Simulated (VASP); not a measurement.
A run of VASP 6.6.1 is set up as follows.

Contents of INCAR:

```
PREC = Accurate
ENCUT = 520
EDIFF = 1E-7
ISMEAR = 0
SIGMA = 0.1
LREAL = F
LASPH = T
NELM = 80
ALGO = Normal
ISIF = 2
LWAVE = F
LCHARG = F
GGA = PE
NBANDS = 53
```

File KPOINTS:

```
regular mesh
0
Gamma
  12 4 8
```

POSCAR

```
CoSi3Ni2
1.0
    3.1844281985      0.0000000000      0.0000000000
    0.0000000000      9.2114621895      0.0000000000
    0.0000000000      0.0000000000      4.7286843596
Co Si Ni
2 6 4
Direct
    0.5000000000      0.5000000000      0.3384036375
    0.0000000000      0.0000000000      0.6615963625
    0.5000000000      0.8396747685      0.8435216690
    0.5000000000      0.1603252315      0.8435216690
    0.5000000000      0.5000000000      0.8370602590
    0.0000000000      0.6603252315      0.1564783310
    0.0000000000      0.0000000000      0.1629397410
    0.0000000000      0.3396747685      0.1564783310
    0.5000000000      0.8277617007      0.3382329002
    0.5000000000      0.1722382993      0.3382329002
    0.0000000000      0.6722382993      0.6617670998
    0.0000000000      0.3277617007      0.6617670998
```

Potentials or basis: VASP PAW PBE potentials, release 64 (Co, Si, Ni).

Command:

```console
$ cat potpaw_PBE.64/Co/POTCAR potpaw_PBE.64/Si/POTCAR potpaw_PBE.64/Ni/POTCAR > POTCAR
$ mpirun -np 1 vasp_std > vasp.out
```

(1) What does it give for the band gap on the k mesh?

(2) What does it give for the pressure?

(3) What does it give for the largest force?

Results:

(1) zero (bands 41 and 42 overlap by 2.83 eV).

(2) 0.0 GPa.

(3) 0.011 eV/Å.

Cost: the PBE single point behind this (12 atoms in its input) took 20 min of wall time on one MPI rank of Intel Xeon 8259CL. The host was shared with other jobs, which can slow a run.
